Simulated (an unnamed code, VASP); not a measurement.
**Two plane-wave programs on SnO**

Contents of INCAR:

```
ALGO = Normal
EDIFF = 1E-6
ENCUT = 520
ISIF = 2
ISMEAR = 0
LASPH = T
LCHARG = T
LELF = T
LREAL = F
LVHAR = T
LWAVE = F
NBANDS = 28
NELM = 80
PREC = Accurate
SIGMA = 0.05
```

The input KPOINTS:

```
k-points
0
Gamma
  8 6 6
```

File POSCAR:

```
SnO
1.0
    3.3550050000      0.0000000000      0.0000000000
    0.0000000000      5.6741040000      0.0000000000
    0.0000000000      0.0000000000      4.2219700000
Sn O
2 2
Direct
   -0.0474213975      0.2038695024      0.4598513428
    0.5000000000      0.7680910000      0.0131440000
    0.0000000000      0.8912500000      0.7368570000
    0.5000000000      0.1087500000      0.2368570000
```

Input for the unnamed code:

```yaml
crystal:
  lattice:
    - [3.355005, 0.0, 0.0]
    - [0.0, 5.674104, 0.0]
    - [0.0, 0.0, 4.22197]
  atoms:
    - { symbol: Sn, position: [-0.0474213975, 0.2038695024, 0.4598513428] }
    - { symbol: Sn, position: [0.5, 0.768091, 0.013144] }
    - { symbol: O, position: [0.0, 0.89125, 0.736857] }
    - { symbol: O, position: [0.5, 0.10875, 0.236857] }
basis:
  ecutwfc: 420
kpoints:
  mp_grid: { grid: [8, 6, 6] }
hamiltonian:
  xc: lda
scf:
  occupations: { method: gaussian, width: 0.05 }
output:
  forces: true
  stress: true
  eigenvalues: true
```

Alike in both runs: task single point; functional LDA; k mesh 8 × 6 × 6; occupations gaussian, width 0.05 eV; no spin polarisation.

|  | VASP | unnamed code |
| --- | --- | --- |
| version | VASP 6.6.1 | unnamed code |
| potentials or method | VASP PAW LDA potentials, release 64 (Sn_d, O) | scalar-relativistic, plane waves, PAW |
| plane-wave cutoff (eV) | 520 | 420 |
| valence electrons in the cell | 40 | 40 |

The unnamed code gave:

- gap on the k mesh at the Fermi level (eV): 1.28
- least direct gap on the mesh (eV): 1.77
- pressure (GPa): 3.2
- traceless stress, the component that is largest in VASP (GPa): 4.96
- rms of the force components (eV/Å): 1.838

Problem. Which values does VASP return?

Solution. gap on the k mesh at the Fermi level (eV): 1.26; least direct gap on the mesh (eV): 1.74; pressure (GPa): 3.5; traceless stress, the component that is largest in VASP (GPa): 5.00; rms of the force components (eV/Å): 1.863.

LDA's correlation is that of Perdew and Zunger in VASP and of Perdew and Wang (1992) in the unnamed code. Atom by atom the forces differ by 0.047 eV/Å (rms over components).

Run times:

- unnamed code: 25 s of wall time on 1 thread of an Arm Neoverse V1, started by `dft run input.yaml --threads 1 --pin off --max-ram 2560MiB --backend cpu --events-out ev --progress --plain --runs-dir out`.

Each run was timed once on a shared host, so it is rough. A time includes anything else that the run computed. The unnamed code was a development build.
